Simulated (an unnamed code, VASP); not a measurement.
# One calculation of TiAl, two programs

Contents of INCAR:

```
SYSTEM = TiAl
ALGO     = Fast           ! electronic algorithm
EDIFF    = 1E-7           ! SCF threshold, eV
ENCUT    = 520            ! plane-wave cutoff, eV
GGA      = PE             ! functional
ISIF     = 2              ! what is computed and relaxed
ISMEAR   = 0              ! smearing method
LASPH    = .TRUE.         ! aspherical terms in the spheres
LCHARG   = .FALSE.        ! write CHGCAR
LREAL    = .FALSE.        ! projectors in reciprocal space
LWAVE    = .FALSE.        ! write WAVECAR
NBANDS   = 23             ! bands
NELM     = 100            ! most SCF steps
PREC     = Accurate       ! precision mode
SIGMA    = 0.2            ! smearing width, eV
```

The input KPOINTS:

```
k-points
0
G
  8 6 4
  0 0 0
```

The input POSCAR:

```
TiAl
1.0
    0.0000000000      2.8222827245      0.0000000000
    0.0000000000      0.0000000000      4.0748828515
    5.6445654490      0.0000000000      0.0000000000
Ti Al
2 2
Direct
    0.5000000000      0.5000000000      0.2500000000
    0.5000000000      0.5000000000      0.7500000000
    0.0000000000      0.0000000000      0.5000000000
    0.0000000000      0.0000000000      1.0000000000
```

Input for the unnamed code:

```yaml
crystal:
  lattice:
    - [0.0, 2.8222827245, 0.0]
    - [0.0, 0.0, 4.0748828515]
    - [5.644565449, 0.0, 0.0]
  atoms:
    - { symbol: Ti, position: [0.5, 0.5, 0.25] }
    - { symbol: Ti, position: [0.5, 0.5, 0.75] }
    - { symbol: Al, position: [0.0, 0.0, 0.5] }
    - { symbol: Al, position: [0.0, 0.0, 1.0] }
basis:
  ecutwfc: 420
kpoints:
  mp_grid: { grid: [8, 6, 4] }
hamiltonian:
  xc: pbe
scf:
  occupations: { method: gaussian, width: 0.2 }
  lower_state_search: "off"
output:
  forces: true
  stress: true
  eigenvalues: true
```

Alike in both runs: task single point; functional PBE; k mesh 8 × 6 × 4; occupations gaussian, width 0.2 eV; no spin polarisation.

|  | VASP | unnamed code |
| --- | --- | --- |
| version | VASP 6.6.1 | unnamed code |
| potentials or method | VASP PAW PBE potentials, release 64 (Ti_sv, Al) | scalar-relativistic, plane waves, PAW |
| plane-wave cutoff (eV) | 520 | 420 |
| valence electrons in the cell | 30 | 30 |

The unnamed code gave:

| Quantity | Value |
| --- | --- |
| gap on the k mesh at the Fermi level (eV) | none |
| pressure (GPa) | 0.1 |
| traceless stress, the component that is largest in VASP (GPa) | -0.62 |

Q: Which values does VASP return?

A: gap on the k mesh at the Fermi level (eV): none; pressure (GPa): 0.1; traceless stress, the component that is largest in VASP (GPa): -0.61.

A gap of «none» marks a metal or a gap that the smearing closes. The functional is the same, so the differences come from potentials, cutoffs and numerics.

How long it took:

|  | unnamed code | VASP |
| --- | --- | --- |
| wall time | 2.6 s | not given |
| run on | 1 thread | 1 core |
| processor | Intel Xeon Platinum 8488C (Sapphire Rapids) | Intel Xeon 8259CL |
| launch command | `dft run input.yaml --threads 1 --pin off --max-ram 2560MiB --backend cpu --events-out ev --progress --plain --runs-dir out` | `mpirun -np 1 vasp_std > vasp.out` |

Each time is that of a single run on a host shared with other jobs, which can slow it. A time includes anything else that the run computed. The unnamed code was a development build. These times show the scale of the cost.
